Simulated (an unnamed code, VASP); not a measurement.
## Two plane-wave programs on LuSi2Ge3

Contents of INCAR:

```
SYSTEM = LuSi2Ge3
PREC = Accurate
ENCUT = 520
EDIFF = 1E-6
ISMEAR = 0
SIGMA = 0.1
LREAL = .FALSE.
LASPH = .TRUE.
NELM = 80
ALGO = Normal
ISIF = 2
LWAVE = .FALSE.
LCHARG = .TRUE.
GGA = PE
LELF = .TRUE.
LVHAR = .TRUE.
NBANDS = 46
```

Contents of KPOINTS:

```
Automatic mesh
0
G
  6 6 2
  0 0 0
```

Contents of POSCAR:

```
LuSi2Ge3
1.0
    3.9936204000      0.0000000000      0.0000000000
   -1.9968102000      3.4585767200      0.0000000000
    0.0000000000      0.0000000000      8.6821461700
Lu Si Ge
1 2 3
Direct
    0.0000000000      0.0000000000      0.0000000000
    0.0000000000      0.0000000000      0.6449149400
    0.0000000000      0.0000000000      0.3550850600
    0.5016918200      0.0000000000      0.0000000000
    0.0000000000      0.5016918200      0.0000000000
    0.4983081800      0.4983081800      0.0000000000
```

Input for the unnamed code:

```yaml
crystal:
  lattice:
    - [3.9936204, 0.0, 0.0]
    - [-1.9968102, 3.45857672, 0.0]
    - [0.0, 0.0, 8.68214617]
  atoms:
    - { symbol: Lu, position: [0.0, 0.0, 0.0] }
    - { symbol: Si, position: [0.0, 0.0, 0.64491494] }
    - { symbol: Si, position: [0.0, 0.0, 0.35508506] }
    - { symbol: Ge, position: [0.50169182, 0.0, 0.0] }
    - { symbol: Ge, position: [0.0, 0.50169182, 0.0] }
    - { symbol: Ge, position: [0.49830818, 0.49830818, 0.0] }
basis:
  ecutwfc: 420
kpoints:
  mp_grid: { grid: [6, 6, 2] }
hamiltonian:
  xc: pbe
scf:
  occupations: { method: gaussian, width: 0.1 }
  lower_state_search: "off"
output:
  forces: true
  stress: true
  eigenvalues: true
```

Alike in both runs: task single point; functional PBE; k mesh 6 × 6 × 2; occupations gaussian, width 0.1 eV; no spin polarisation.

```csv
,VASP,unnamed code
version,VASP 6.6.1,unnamed code
potentials or method,"VASP PAW PBE potentials, release 64 (Lu, Si, Ge_d)","scalar-relativistic, plane waves, PAW"
plane-wave cutoff (eV),520,420
valence electrons in the cell,75,75
```

```csv
,VASP,unnamed code,unnamed code less VASP
gap on the k mesh at the Fermi level (eV),none,none,-
rms of the force components (eV/Å),0.332,0.321,-0.0113
```

Atom by atom the forces differ by 0.012 eV/Å (rms over components). A gap of «none» marks a metal or a gap that the smearing closes. With one functional, cell and mesh, what is left measures potentials, basis and numerics.

The k mesh is coarse, so the values compare programs but aren't converged. Spin-orbit coupling is off throughout.

Run times:

|  | unnamed code | VASP |
| --- | --- | --- |
| wall time | 7.6 s | not given |
| run on | 1 thread | 1 core |
| processor | Arm Neoverse V2 | AMD EPYC 7R43 (Zen 3) |
| launch command | `dft run input.yaml --threads 1 --pin off --max-ram 2560MiB --backend cpu --events-out ev --progress --plain --runs-dir out` | `mpirun -np 1 vasp_std > vasp.out` |

Each run was timed once on a host shared with other jobs, which can slow it. A run may also have computed things that aren't shown. The unnamed code was a development build.
